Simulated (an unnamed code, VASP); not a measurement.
**Cd in VASP and in the unnamed code**

```xyz
2
Lattice="2.8819 0.0000 0.0000 -1.4409 2.4958 0.0000 0.0000 0.0000 5.6384" Properties=species:S:1:pos:R:3 pbc="T T T"
Cd    0.0000    1.6638    1.4096
Cd    1.4409    0.8319    4.2288
```

Alike in both runs: task single point; functional LDA; k mesh 10 × 10 × 5; occupations fermi-dirac, width 0.1 eV; no spin polarisation.

```csv
,VASP,unnamed code
version,VASP 6.6.1,unnamed code
potentials or method,"VASP PAW LDA potentials, release 64 (Cd), cutoff 520 eV","plane waves (420 eV) with PAW, scalar-relativistic"
valence electrons in the cell,24,40
```

VASP gave:

```
pressure (GPa)                                                : 0.8
traceless stress, the component that is largest in VASP (GPa) : -2.83
```

**Question.** Which values does the unnamed code return?

**Answer.** Pressure (GPa): 0.1; traceless stress, the component that is largest in VASP (GPa): -2.45.

LDA's correlation is that of Perdew and Zunger in VASP and of Perdew and Wang (1992) in the unnamed code. VASP's potentials hold 24 valence electrons a cell and the unnamed code's 40, so a difference there can come from the potentials and not from the codes.

Cost of the runs:

|  | VASP | unnamed code |
| --- | --- | --- |
| wall time | not given | 1.2 s |
| run on | 1 core | 2 threads |
| processor | Intel Xeon Platinum 8259CL (Skylake/Cascade Lake) | Intel Xeon Platinum 8375C (Ice Lake) |
| launch command | `mpirun -np 1 vasp_std > vasp.out` | `dft run input.yaml --threads 2 --pin off --max-ram 5120MiB --backend cpu --events-out ev --progress --plain --runs-dir out` |

Each time is that of a single run on a shared host, so it is rough. A run may also have computed things that aren't shown. The unnamed code was a development build.
